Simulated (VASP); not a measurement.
# ZrTeSe in VASP: notebook

Aim: see how the results for ZrTeSe move with the level of theory and the settings. Levels: PBE, r2SCAN. Tasks: single point.

Everything below comes from runs of VASP 6.6.1. Logs are shortened: lines on timing, memory, paths and dates and some standing lists are left out, and cuts for length are marked.

### 1 The cell of the first run

The cell holds a slab with vacuum, 3 atoms: a = 3.827 Å, b = 3.827 Å, c = 31.629 Å, α = 90.00°, β = 90.00°, γ = 120.00°.

### 2 Single point, PBE

Contents of INCAR:

```
PREC = Accurate
ENCUT = 520
EDIFF = 1E-6
ISMEAR = 0
SIGMA = 0.01
LREAL = F
LASPH = T
NELM = 80
ALGO = Normal
ISIF = 2
LWAVE = F
LCHARG = F
LDIPOL = T
IDIPOL = 3
DIPOL = 0.5 0.5 0.285
GGA = PE
NBANDS = 19
```

Contents of KPOINTS:

```
regular mesh
0
Gamma
  12 12 1
```

Contents of POSCAR:

```
ZrTeSe
1.0
    3.8274401290      0.0000000000      0.0000000000
   -1.9137200645      3.3146603831      0.0000000000
    0.0000000000      0.0000000000     31.6293141208
Zr Se Te
1 1 1
Direct
    0.3333333333      0.6666666667      0.2886783760
    0.6666666667      0.3333333333      0.3378525774
    0.6666666667      0.3333333333      0.2271075383
```

Potentials or basis: VASP PAW PBE potentials, release 64 (Zr_sv, Se, Te).

On the command line:

```sh
cat potpaw_PBE.64/Zr_sv/POTCAR potpaw_PBE.64/Se/POTCAR potpaw_PBE.64/Te/POTCAR > POTCAR
mpirun -np 1 vasp_std > vasp.out
```

OUTCAR:

```text
PREC = Accurate
   ENCUT = 520
   EDIFF = 1E-6
   ISMEAR = 0
   LREAL = F
   LASPH = T
   NELM = 80
   ISIF = 2
   GGA = PE

 ion  position               nearest neighbor table
   1  0.333  0.667  0.289-   2 2.70   2 2.70   2 2.70   3 2.95   3 2.95   3 2.95
   2  0.667  0.333  0.338-   1 2.70   1 2.70   1 2.70
   3  0.667  0.333  0.227-   1 2.95   1 2.95   1 2.95

  LATTYP: Found a hexagonal cell.
 ALAT       =     3.8274401290
 C/A-ratio  =     8.2638298849

  Lattice vectors:

 A1 = (   3.8274401290,   0.0000000000,   0.0000000000)
 A2 = (  -1.9137200645,   3.3146603831,   0.0000000000)
 A3 = (   0.0000000000,   0.0000000000,  31.6293141208)

Analysis of symmetry for initial positions (statically):
=====================================================================
 Subroutine PRICEL returns:
 Original cell was already a primitive cell.

 Routine SETGRP: Setting up the symmetry group for a
 hexagonal supercell.

 Subroutine GETGRP returns: Found  6 space group operations
 (whereof  6 operations were pure point group operations)
 out of a pool of 24 trial point group operations.

The static configuration has the point symmetry C_3v.

Analysis of symmetry for dynamics (positions and initial velocities):
=====================================================================
 Subroutine PRICEL returns:
 Original cell was already a primitive cell.

 Routine SETGRP: Setting up the symmetry group for a
 hexagonal supercell.

 Subroutine GETGRP returns: Found  6 space group operations
 (whereof  6 operations were pure point group operations)
 out of a pool of 24 trial point group operations.

The dynamic configuration has the point symmetry C_3v.

 Subroutine INISYM returns: Found  6 space group operations
 (whereof  6 operations are pure point group operations),
 and found     1 'primitive' translations

----------------------------------------------------------------------------------------

                                     Primitive cell

  volume of cell :     401.2705

  direct lattice vectors                    reciprocal lattice vectors
     3.827440129  0.000000000  0.000000000     0.261271233  0.150845016  0.000000000
    -1.913720065  3.314660383  0.000000000     0.000000000  0.301690033  0.000000000
     0.000000000  0.000000000 31.629314121     0.000000000  0.000000000  0.031616240

  length of vectors
     3.827440129  3.827440129 31.629314121     0.301690033  0.301690033  0.031616240

  position of ions in fractional coordinates (direct lattice)
     0.333333333  0.666666667  0.288678376
     0.666666667  0.333333333  0.337852577
     0.666666667  0.333333333  0.227107538

  ion indices of the primitive-cell ions
   primitive index   ion index
                 1           1
                 2           2
                 3           3

----------------------------------------------------------------------------------------

 KPOINTS: regular mesh

Automatic generation of k-mesh.
 Grid dimensions read from file:
 generate k-points for:   12   12    1

 Generating k-lattice:

  Cartesian coordinates                     Fractional coordinates (reciprocal lattice)
     0.021772603  0.012570418  0.000000000     0.083333333  0.000000000  0.000000000
     0.000000000  0.025140836  0.000000000     0.000000000  0.083333333  0.000000000
     0.000000000  0.000000000  0.031616240     0.000000000  0.000000000  1.000000000

  Length of vectors
     0.025140836  0.025140836  0.031616240

  Shift w.r.t. Gamma in fractional coordinates (k-lattice)
     0.000000000  0.000000000  0.000000000

 Subroutine IBZKPT returns following result:
 ===========================================

 Found     19 irreducible k-points:

 Following reciprocal coordinates:
            Coordinates               Weight
  0.000000  0.000000  0.000000      1.000000
  0.083333  0.000000  0.000000      6.000000
  0.166667  0.000000  0.000000      6.000000
  0.250000  0.000000  0.000000      6.000000
  0.333333  0.000000  0.000000      6.000000
  0.416667  0.000000  0.000000      6.000000
[... 11 lines left out ...]
  0.333333  0.250000  0.000000     12.000000
  0.333333  0.333333  0.000000      2.000000
   k-points           NKPTS =     19   k-points in BZ     NKDIM =     19   number of bands    NBANDS=     19
   number of dos      NEDOS =    301   number of ions     NIONS =      3
   total plane-waves  NPLWV = 188160
   dimension x,y,z NGX =    28 NGY =   28 NGZ =  240
   dimension x,y,z NGXF=    56 NGYF=   56 NGZF=  480
   ions per type =               1   1   1
   NGX,Y,Z   is equivalent  to a cutoff of  12.16, 12.16, 12.61 a.u.
   NGXF,Y,Z  is equivalent  to a cutoff of  24.32, 24.32, 25.23 a.u.
 SYSTEM =  unknown system
   PREC   = accura    normal or accurate (medium, high low for compatibility)
   ISTART =      0    job   : 0-new  1-cont  2-samecut
   ICHARG =      2    charge: 1-file 2-atom 10-const
   ISPIN  =      1    spin polarized calculation?
   LNONCOLLINEAR =      F non collinear calculations
   LSORBIT =      F    spin-orbit coupling
   LASPH  =      T    aspherical Exc in radial PAW
   ENCUT  =  520.0 eV  38.22 Ry    6.18 a.u.   7.12  7.12 58.81*2*pi/ulx,y,z
   NELM   =     80;   NELMIN=  2; NELMDL= -5     # of ELM steps
   EDIFF  = 0.1E-05   stopping-criterion for ELM
   LREAL  =      F    real-space projection
   EDIFFG = 0.1E-04   stopping-criterion for IOM
   NSW    =      0    number of steps for IOM
   IBRION =     -1    ionic relax: 0-MD 1-quasi-New 2-CG
   NFREE  =      0    steps in history (QN), initial steepest desc. (CG)
   ISIF   =      2    stress and relaxation
   ISYM   =      2    0-nonsym 1-usesym 2-fastsym
   POTIM  = 0.5000    time-step for ionic-motion
   TEBEG  =    0.0;   TEEND  =   0.0 temperature during run
   PSTRESS=    0.0 pullay stress
   NELECT =      24.0000    total number of electrons
   NUPDOWN=      -1.0000    fix difference up-down
   EMIN   =  10.00;   EMAX   =-10.00  energy-range for DOS
   EFERMI =   0.00;   METHOD = LEGACY
   ISMEAR =     0;   SIGMA  =   0.01  broadening in eV -4-tet -1-fermi 0-gaus
   EFERMI_NEDOS =   21; number of points for ismear=-14 and -15
   IALGO  =     38    algorithm
   IMIX   =      4    mixing-type and parameters
     AMIX     =   0.40;   BMIX     =  1.00
     AMIX_MAG =   1.60;   BMIX_MAG =  1.00
  volume/ion in A,a.u.               =     133.76       902.64
  Fermi-wavevector in a.u.,A,eV,Ry     =   0.640225  1.209850  5.576871  0.409888
  Thomas-Fermi vector in A             =   1.706162
   LORBIT       =      0    0 simple, 1 ext, 2 COOP (PROOUT), +10 PAW based schemes
   GGA     = PE    functional components
   LHFCALC =     F    Hartree Fock is set to
   AEXX    =    0.0000 exact exchange contribution
   IVDW    =     0    specifies the selected vdW correction
   LEPSILON=     F    determine dielectric tensor
   LRPA    =     F    only Hartree local field effects (RPA)
 non-spin polarized calculation
 Gauss-broadening in eV      SIGMA  =   0.01
  energy-cutoff  :      520.00
  volume of cell :      401.27
 maximum number of plane-waves:     10881
   NGX = 15   NGY = 15   NGZ =117

 dipolmoment           0.000000      0.000000      0.005540 electrons x Angstroem

 number of electron      24.0000001 magnetization

 dipolmoment           0.000000      0.000000     -0.009562 electrons x Angstroem

 Free energy of the ion-electron system (eV)
  ---------------------------------------------------
  ext. energy  EPLUGINS =         0.00000000
  ---------------------------------------------------
  free energy    TOTEN  =       -18.18950628 eV

  energy without entropy =      -18.18950628  energy(sigma->0) =      -18.18950628

 E-fermi :  -3.2830     XC(G=0):  -2.3556

 val. band max:       -3.4438797954   @ k =   0.0000   0.0000   0.0000
 cond. band min:      -2.9522190418   @ k =   0.4167   0.0000   0.0000
 fundamental gap:      0.4916607536
 Fermi energy:        -3.2829805629

 k-point     1 :       0.0000    0.0000    0.0000
  band No.  band energies     occupation
      1     -52.4758      2.00000
      2     -30.4687      2.00000
      3     -30.4687      2.00000
      4     -30.4574      2.00000
      5     -16.0355      2.00000
      6     -13.9685      2.00000
[... 11 lines left out ...]
     18       0.5805      0.00000
     19       1.8943      0.00000

 k-point     2 :       0.0833    0.0000    0.0000
  band No.  band energies     occupation
      1     -52.4751      2.00000
      2     -30.4797      2.00000
      3     -30.4710      2.00000
      4     -30.4546      2.00000
      5     -15.9959      2.00000
      6     -13.9216      2.00000
[... 11 lines left out ...]
     18       0.9888      0.00000
     19       2.0068      0.00000

 k-point     3 :       0.1667    0.0000    0.0000
  band No.  band energies     occupation
      1     -52.4732      2.00000
      2     -30.5090      2.00000
      3     -30.4775      2.00000
      4     -30.4478      2.00000
      5     -15.8876      2.00000
      6     -13.7850      2.00000
[... 11 lines left out ...]
     18       1.7061      0.00000
     19       2.2984      0.00000

 k-point     4 :       0.2500    0.0000    0.0000
  band No.  band energies     occupation
      1     -52.4706      2.00000
      2     -30.5485      2.00000
      3     -30.4863      2.00000
      4     -30.4385      2.00000
      5     -15.7394      2.00000
      6     -13.5744      2.00000
[... 11 lines left out ...]
     18       2.2560      0.00000
     19       2.7319      0.00000

 k-point     5 :       0.3333    0.0000    0.0000
  band No.  band energies     occupation
      1     -52.4680      2.00000
      2     -30.5877      2.00000
      3     -30.4951      2.00000
      4     -30.4293      2.00000
      5     -15.5910      2.00000
      6     -13.3280      2.00000
[... 11 lines left out ...]
     18       2.5225      0.00000
     19       3.0176      0.00000

 k-point     6 :       0.4167    0.0000    0.0000
  band No.  band energies     occupation
      1     -52.4661      2.00000
      2     -30.6161      2.00000
      3     -30.5015      2.00000
      4     -30.4225      2.00000
      5     -15.4822      2.00000
      6     -13.1171      2.00000
[... 11 lines left out ...]
     18       1.9840      0.00000
     19       3.1729      0.00000

 k-point     7 :       0.5000    0.0000    0.0000
  band No.  band energies     occupation
      1     -52.4654      2.00000
      2     -30.6264      2.00000
      3     -30.5038      2.00000
      4     -30.4200      2.00000
      5     -15.4423      2.00000
      6     -13.0317      2.00000
[... 11 lines left out ...]
     18       1.7257      0.00000
     19       3.3806      0.00000

 k-point     8 :       0.0833    0.0833    0.0000
  band No.  band energies     occupation
      1     -52.4738      2.00000
      2     -30.4992      2.00000
      3     -30.4760      2.00000
      4     -30.4499      2.00000
      5     -15.9220      2.00000
      6     -13.8297      2.00000
[... 146 lines left out ...]
 k-point    15 :       0.3333    0.1667    0.0000
  band No.  band energies     occupation
      1     -52.4654      2.00000
      2     -30.6072      2.00000
      3     -30.5235      2.00000
      4     -30.4200      2.00000
      5     -15.4436      2.00000
      6     -13.0399      2.00000
[... 11 lines left out ...]
     18       2.5137      0.00000
     19       3.7239      0.00000

 k-point    16 :       0.4167    0.1667    0.0000
  band No.  band energies     occupation
      1     -52.4648      2.00000
      2     -30.6141      2.00000
      3     -30.5276      2.00000
      4     -30.4179      2.00000
      5     -15.4092      2.00000
      6     -12.9640      2.00000
[... 11 lines left out ...]
     18       2.2695      0.00000
     19       3.9866      0.00000

 k-point    17 :       0.2500    0.2500    0.0000
  band No.  band energies     occupation
      1     -52.4654      2.00000
      2     -30.5983      2.00000
      3     -30.5325      2.00000
      4     -30.4200      2.00000
      5     -15.4440      2.00000
      6     -13.0426      2.00000
[... 11 lines left out ...]
     18       2.8505      0.00000
     19       3.6109      0.00000

 k-point    18 :       0.3333    0.2500    0.0000
  band No.  band energies     occupation
      1     -52.4644      2.00000
      2     -30.6011      2.00000
      3     -30.5472      2.00000
      4     -30.4166      2.00000
      5     -15.3901      2.00000
      6     -12.9241      2.00000
[... 11 lines left out ...]
     18       2.5577      0.00000
     19       3.3679      0.00000

 k-point    19 :       0.3333    0.3333    0.0000
  band No.  band energies     occupation
      1     -52.4641      2.00000
      2     -30.5928      2.00000
      3     -30.5621      2.00000
      4     -30.4154      2.00000
      5     -15.3706      2.00000
      6     -12.8803      2.00000
[... 11 lines left out ...]
     18       2.7192      0.00000
     19       2.8390      0.00000

------------------------ aborting loop because EDIFF is reached ----------------------------------------

 vacuum level on the upper side and lower side of the slab       (xc-potential included)        -0.073         0.061

  FORCE on cell =-STRESS in cart. coord.  units (eV):
  Direction    XX          YY          ZZ          XY          YZ          ZX
  --------------------------------------------------------------------------------------
  -------------------------------------------------------------------------------------
  Total       -0.0325832     -0.0325832      0.5800864      0.0000000      0.0000000      0.0000000
  in kB       -0.1300968     -0.1300968      2.3161468      0.0000000      0.0000000      0.0000000
  external PRESSURE =       0.6853177 kB  Pullay stress =       0.0000000 kB

 VOLUME and BASIS-vectors are now :
 -----------------------------------------------------------------------------
  energy-cutoff  :      520.00
  volume of cell :      401.27
      direct lattice vectors                 reciprocal lattice vectors
     3.827440129  0.000000000  0.000000000     0.261271233  0.150845016  0.000000000
    -1.913720065  3.314660383  0.000000000     0.000000000  0.301690033  0.000000000
     0.000000000  0.000000000 31.629314121     0.000000000  0.000000000  0.031616240

 POSITION                                       TOTAL-FORCE (eV/Angst)
 -----------------------------------------------------------------------------------
     -0.00000      2.20977      9.13070         0.000000      0.000000      0.112292
      1.91372      1.10489     10.68605        -0.000000     -0.000000      0.106710
      1.91372      1.10489      7.18326        -0.000000      0.000000     -0.219002
 -----------------------------------------------------------------------------------
    total drift:                                0.000000     -0.000000     -0.000082

  FREE ENERGIE OF THE ION-ELECTRON SYSTEM (eV)
  ---------------------------------------------------
  free  energy   TOTEN  =       -18.1895062832 eV

  energy  without entropy=      -18.1895062832  energy(sigma->0) =      -18.18950628

 vacuum level on the upper side and lower side of the slab         2.184         2.320
```

Wall time 3.5 min (1 thread of Intel Xeon Platinum 8259CL at 2.50GHz (Skylake/Cascade Lake), shared host); peak memory 0.56 GiB.

Results:

```yaml
Free_energy: -18.1895 eV
Largest_force: 0.219 eV/Å
Band_gap_on_the_k_mesh: 0.49 eV, indirect (least direct gap 0.81 eV)
```

Forces on the atoms (eV/Å):
```
Zr   0.000  0.000  0.112
Se   0.000  0.000  0.107
Te   0.000  0.000 -0.219
```

Caveat: spin-orbit coupling is left out, which moves the levels of the heavy elements.

### 3 Single point, r2SCAN

POSCAR is that of step 2.

Contents of INCAR.step1:

```
SYSTEM = ZrTeSe
PREC = Accurate
ENCUT = 520
ISMEAR = 0
SIGMA = 0.01
LREAL = .False.
LASPH = .True.
NELM = 80
LDIPOL = .True.
IDIPOL = 3
DIPOL = 0.5 0.5 0.285
NBANDS = 19
GGA = PE
ALGO = Normal
EDIFF = 1E-4
LWAVE = .True.
LCHARG = .False.
```

Contents of INCAR.step2:

```
SYSTEM = ZrTeSe
PREC = Accurate
ENCUT = 520
EDIFF = 1E-6
ISMEAR = 0
SIGMA = 0.01
LREAL = .False.
LASPH = .True.
NELM = 80
ALGO = Normal
ISIF = 2
LWAVE = .False.
LCHARG = .True.
LDIPOL = .True.
IDIPOL = 3
DIPOL = 0.5 0.5 0.285
METAGGA = R2SCAN
LMIXTAU = .True.
LELF = .True.
LVHAR = .True.
LVACPOTAV = .True.
NBANDS = 19
ISTART = 1
```

Contents of KPOINTS:

```
regular mesh
0
Gamma
  12 12 1
  0 0 0
```

Potentials or basis: VASP PAW PBE potentials, release 64 (Zr_sv, Se, Te).

On the command line:

```sh
cat potpaw_PBE.64/Zr_sv/POTCAR potpaw_PBE.64/Se/POTCAR potpaw_PBE.64/Te/POTCAR > POTCAR
cp INCAR.step1 INCAR
mpirun -np 1 vasp_std > vasp.out
cp INCAR.step2 INCAR
mpirun -np 1 vasp_std > vasp.out
```

Wall time 18 min (1 thread of Intel Xeon Platinum 8259CL at 2.50GHz (Skylake/Cascade Lake), shared host); peak memory 0.61 GiB.

Results (log left out):

- Free energy: -65.9904 eV
- Largest force: 0.014 eV/Å
- Band gap on the k mesh: 0.76 eV, indirect (least direct gap 1.12 eV)
- Ionisation potential of the upper face: 5.95 eV

Forces on the atoms (eV/Å):
```
Zr   0.000  0.000  0.009
Se   0.000  0.000  0.004
Te   0.000  0.000 -0.014
```

Levels at points of the mesh, in eV from the valence-band top:
```tsv
k point	band 10	band 11	band 12	band 13	band 14	band 15
(0.00, 0.00, 0.00)	-0.77	0.00	0.00	2.06	3.40	3.40
(0.50, 0.00, 0.00)	-2.12	-0.63	-0.35	0.79	3.22	3.55
```

Caveat: the PAW data sets were made with another functional, which shifts forces and pressure a little; spin-orbit coupling is left out, which moves the levels of the heavy elements.
